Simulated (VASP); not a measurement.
# AlN in VASP: notebook

Runs on AlN. Level: PBE. Tasks: single point.

Program: VASP 6.6.1. These are calculated values, not measurements. Logs are shortened: lines on timing, memory, paths and dates and some standing lists are left out, and cuts for length are marked.

### 1 The cell of the first run

The cell holds a slab with vacuum, 2 atoms: a = 3.104 Å, b = 3.104 Å, c = 24.600 Å, α = 90.00°, β = 90.00°, γ = 120.00°.

### 2 Single point, PBE

Input file INCAR:

```
  ALGO = Normal
  DIPOL = 0.5 0.5 0.333
  EDIFF = 1E-6
  ENCUT = 520
  GGA = PE
  GGA_COMPAT = False
  IDIPOL = 3
  ISIF = 2
  ISMEAR = 0
  ISYM = 0
  LASPH = True
  LCHARG = False
  LDIPOL = True
  LREAL = False
  LWAVE = False
  NBANDS = 11
  NELM = 120
  NELMDL = -8
  PREC = Accurate
  SIGMA = 0.01
```

Input file KPOINTS:

```
k-points
0
Gamma
  6 6 1
```

Input file POSCAR:

```
AlN
1.0
    3.1042429542      0.0000000000      0.0000000000
   -1.5521214771      2.6883532579      0.0000000000
    0.0000000000      0.0000000000     24.6000000000
Al N
1 1
Direct
    0.3333333333      0.6666666667      0.3333333333
    0.6666666667      0.3333333333      0.3333333333
```

Potentials or basis: VASP PAW PBE potentials, release 64 (Al, N).

On the command line:

```bash
cat potpaw_PBE.64/Al/POTCAR potpaw_PBE.64/N/POTCAR > POTCAR
mpirun -np 1 vasp_std > vasp.out
```

OUTCAR:

```text
EDIFF = 1E-6
   ENCUT = 520
   GGA = PE
   ISIF = 2
   ISMEAR = 0
   ISYM = 0
   LASPH = True
   LREAL = False
   NELM = 120
   NELMDL = -8
   PREC = Accurate

 ion  position               nearest neighbor table
   1  0.333  0.667  0.333-   2 1.79   2 1.79   2 1.79
   2  0.667  0.333  0.333-   1 1.79   1 1.79   1 1.79

IMPORTANT INFORMATION: All symmetrisations will be switched off!
NOSYMM: (Re-)initialisation of all symmetry stuff for point group C_1.

----------------------------------------------------------------------------------------

                                     Primitive cell

  volume of cell :     205.2944

  direct lattice vectors                    reciprocal lattice vectors
     3.104242954  0.000000000  0.000000000     0.322139734  0.185987462  0.000000000
    -1.552121477  2.688353258  0.000000000     0.000000000  0.371974924  0.000000000
     0.000000000  0.000000000 24.600000000     0.000000000  0.000000000  0.040650407

  length of vectors
     3.104242954  3.104242954 24.600000000     0.371974924  0.371974924  0.040650407

  position of ions in fractional coordinates (direct lattice)
     0.333333333  0.666666667  0.333333333
     0.666666667  0.333333333  0.333333333

  ion indices of the primitive-cell ions
   primitive index   ion index
                 1           1
                 2           2

----------------------------------------------------------------------------------------

 KPOINTS: k-points

Automatic generation of k-mesh.
 Grid dimensions read from file:
 generate k-points for:    6    6    1

 Generating k-lattice:

  Cartesian coordinates                     Fractional coordinates (reciprocal lattice)
     0.053689956  0.030997910  0.000000000     0.166666667  0.000000000  0.000000000
     0.000000000  0.061995821  0.000000000     0.000000000  0.166666667  0.000000000
     0.000000000  0.000000000  0.040650407     0.000000000  0.000000000  1.000000000

  Length of vectors
     0.061995821  0.061995821  0.040650407

  Shift w.r.t. Gamma in fractional coordinates (k-lattice)
     0.000000000  0.000000000  0.000000000

 Subroutine IBZKPT returns following result:
 ===========================================

 Found     20 irreducible k-points:

 Following reciprocal coordinates:
            Coordinates               Weight
  0.000000  0.000000  0.000000      1.000000
  0.166667 -0.000000  0.000000      2.000000
  0.000000  0.166667  0.000000      2.000000
[... 49 lines left out ...]
   EFERMI =   0.00;   METHOD = LEGACY
   ISMEAR =     0;   SIGMA  =   0.01  broadening in eV -4-tet -1-fermi 0-gaus
   EFERMI_NEDOS =   21; number of points for ismear=-14 and -15
   IALGO  =     38    algorithm
   IMIX   =      4    mixing-type and parameters
     AMIX     =   0.40;   BMIX     =  1.00
     AMIX_MAG =   1.60;   BMIX_MAG =  1.00
  volume/ion in A,a.u.               =     102.65       692.70
  Fermi-wavevector in a.u.,A,eV,Ry     =   0.555025  1.048845  4.191310  0.308053
  Thomas-Fermi vector in A             =   1.588584
   LORBIT       =      0    0 simple, 1 ext, 2 COOP (PROOUT), +10 PAW based schemes
   GGA     = PE    functional components
   LHFCALC =     F    Hartree Fock is set to
   AEXX    =    0.0000 exact exchange contribution
   IVDW    =     0    specifies the selected vdW correction
   LEPSILON=     F    determine dielectric tensor
   LRPA    =     F    only Hartree local field effects (RPA)
 non-spin polarized calculation
 Gauss-broadening in eV      SIGMA  =   0.01
  energy-cutoff  :      520.00
  volume of cell :      205.29
 maximum number of plane-waves:      5560
   NGX = 11   NGY = 11   NGZ = 91

 dipolmoment           0.000000      0.000000     -0.000003 electrons x Angstroem

 number of electron       7.9999998 magnetization

 dipolmoment           0.000000      0.000000      0.000004 electrons x Angstroem

 Free energy of the ion-electron system (eV)
  ---------------------------------------------------
  ext. energy  EPLUGINS =         0.00000000
  ---------------------------------------------------
  free energy    TOTEN  =       -13.86229601 eV

  energy without entropy =      -13.86229601  energy(sigma->0) =      -13.86229601

 E-fermi :  -4.1174     XC(G=0):  -1.7220

 val. band max:       -4.1643270703   @ k =   0.3333   0.3333   0.0000
 cond. band min:      -1.1963265581   @ k =   0.0000   0.0000   0.0000
 fundamental gap:      2.9680005122
 Fermi energy:        -4.1173829408

 k-point     1 :       0.0000    0.0000    0.0000
  band No.  band energies     occupation
      1     -17.9036      2.00000
      2      -6.4634      2.00000
      3      -4.8543      2.00000
      4      -4.8543      2.00000
      5      -1.1963      0.00000
      6       0.7152      0.00000
      7       1.1329      0.00000
      8       1.6309      0.00000
      9       1.6591      0.00000
     10       2.7622      0.00000
     11       2.8607      0.00000
[... 253 lines left out ...]
 k-point    20 :       0.3333    0.3333    0.0000
  band No.  band energies     occupation
      1     -16.2794      2.00000
      2      -7.9870      2.00000
      3      -7.7982      2.00000
      4      -4.1643      2.00000
      5       1.9481      0.00000
      6       4.0595      0.00000
      7       4.1894      0.00000
      8       5.1002      0.00000
      9       6.5654      0.00000
     10       7.4086      0.00000
     11       7.8730      0.00000

------------------------ aborting loop because EDIFF is reached ----------------------------------------

 vacuum level on the upper side and lower side of the slab       (xc-potential included)        -0.008        -0.008

  FORCE on cell =-STRESS in cart. coord.  units (eV):
  Direction    XX          YY          ZZ          XY          YZ          ZX
  --------------------------------------------------------------------------------------
  -------------------------------------------------------------------------------------
  Total        0.7915786      0.7915782     -0.0119282     -0.0000004     -0.0000000      0.0000000
  in kB        6.1777097      6.1777060     -0.0930912     -0.0000030     -0.0000000      0.0000000
  external PRESSURE =       4.0874415 kB  Pullay stress =       0.0000000 kB

 VOLUME and BASIS-vectors are now :
 -----------------------------------------------------------------------------
  energy-cutoff  :      520.00
  volume of cell :      205.29
      direct lattice vectors                 reciprocal lattice vectors
     3.104242954  0.000000000  0.000000000     0.322139734  0.185987462  0.000000000
    -1.552121477  2.688353258  0.000000000     0.000000000  0.371974924  0.000000000
     0.000000000  0.000000000 24.600000000     0.000000000  0.000000000  0.040650407

 POSITION                                       TOTAL-FORCE (eV/Angst)
 -----------------------------------------------------------------------------------
     -0.00000      1.79224      8.20000         0.000000     -0.000000     -0.000009
      1.55212      0.89612      8.20000        -0.000000      0.000000      0.000009
 -----------------------------------------------------------------------------------
    total drift:                               -0.000003      0.000001     -0.000001

  FREE ENERGIE OF THE ION-ELECTRON SYSTEM (eV)
  ---------------------------------------------------
  free  energy   TOTEN  =       -13.8622960086 eV

  energy  without entropy=      -13.8622960086  energy(sigma->0) =      -13.86229601

 vacuum level on the upper side and lower side of the slab         1.144         1.144
```

stdout:

```text
POSCAR found type information on POSCAR AlN
 POSCAR found :  2 types and       2 ions
 scaLAPACK will be used
 LDA part: xc-table for (Slater+PW92), standard interpolation
 POSCAR, INCAR and KPOINTS ok, starting setup
 FFT: planning ... GRIDC
 FFT: planning ... GRID_SOFT
 FFT: planning ... GRID
 WAVECAR not read
 entering main loop
```

Wall time 84 s (1 thread of Intel Xeon 8481C, shared host); peak memory 0.32 GiB.

What came out:

```
Free energy            : -13.8623 eV
Band gap on the k mesh : 2.97 eV (least direct gap 3.66 eV)
```

### 3 Single point, PBE

Input file INCAR:

```
SYSTEM = AlN
PREC = Accurate ; ENCUT = 520
EDIFF = 1E-6 ; ISMEAR = 0
SIGMA = 0.01 ; LREAL = .False.
LASPH = .True. ; NELM = 120
ALGO = Normal ; ISIF = 2
LWAVE = .False. ; LCHARG = .False.
LDIPOL = .True. ; IDIPOL = 3
DIPOL = 0.5 0.5 0.333 ; GGA = PE
NBANDS = 11 ; GGA_COMPAT = .False.
NELMDL = -8
```

Input file KPOINTS:

```
Automatic mesh
0
Gamma
  6 6 1
  0 0 0
```

POSCAR is that of step 2.

Potentials or basis: VASP PAW PBE potentials, release 64 (Al, N).

On the command line:

```bash
cat potpaw_PBE.64/Al/POTCAR potpaw_PBE.64/N/POTCAR > POTCAR
mpirun -np 1 vasp_std > vasp.out
```

It took 24 s on 1 thread of Intel Xeon (Emerald Rapids), shared host; peak memory 0.3 GiB.

The run converged. Its results:

```
Free energy            : -13.8623 eV
Band gap on the k mesh : 2.97 eV (least direct gap 3.66 eV)
```

Levels at points of the mesh, in eV from the valence-band top:
| k point | band 1 | band 2 | band 3 | band 4 | band 5 | band 6 | band 7 | band 8 | band 9 |
| --- | --- | --- | --- | --- | --- | --- | --- | --- | --- |
| (0.00, 0.00, 0.00) | -13.74 | -2.30 | -0.69 | -0.69 | 2.97 | 4.88 | 5.30 | 5.80 | 5.82 |
| (0.50, 0.00, 0.00) | -12.31 | -4.86 | -1.43 | -0.30 | 5.37 | 6.27 | 8.41 | 9.61 | 9.95 |

### 4 Single point, PBE

Input file INCAR:

```
SYSTEM = AlN
PREC     = Accurate       ! precision mode
ENCUT    = 520            ! plane-wave cutoff, eV
EDIFF    = 1E-6           ! SCF threshold, eV
ISMEAR   = 1              ! smearing method
SIGMA    = 0.05           ! smearing width, eV
LREAL    = .False.        ! projectors in reciprocal space
LASPH    = .True.         ! aspherical terms in the spheres
NELM     = 120            ! most SCF steps
ALGO     = Normal         ! electronic algorithm
ISIF     = 2              ! what is computed and relaxed
LWAVE    = .False.        ! write WAVECAR
LCHARG   = .True.         ! write CHGCAR
LDIPOL   = .True.       
IDIPOL   = 3            
DIPOL    = 0.5 0.5 0.333
GGA      = PE             ! functional
LELF     = .True.         ! ELF
LVHAR    = .True.       
LVACPOTAV= .True.       
NBANDS   = 11             ! bands
GGA_COMPAT= .False.      
NELMDL   = -8
```

Input file KPOINTS:

```
regular mesh
0
Gamma
  6 6 1
  0 0 0
```

POSCAR is that of step 3.

On the command line:

```bash
cat potpaw_PBE.64/Al/POTCAR potpaw_PBE.64/N/POTCAR > POTCAR
mpirun -np 1 vasp_std > vasp.out
```

Run time: 59 s. Hardware: 1 thread of Intel Xeon 8481C, shared host; peak memory 0.3 GiB.

The run converged. Its results:

| Property | Result |
| --- | --- |
| Free energy | -13.8621 eV |
| Band gap on the k mesh | 2.97 eV (least direct gap 3.66 eV) |

Levels at points of the mesh, in eV from the valence-band top:
```tsv
k point	band 2	band 3	band 4	band 5	band 6	band 7
(0.00, 0.00, 0.00)	-2.30	-0.69	-0.69	2.97	4.88	5.30
(0.50, 0.00, 0.00)	-4.86	-1.43	-0.30	5.37	6.27	8.41
```
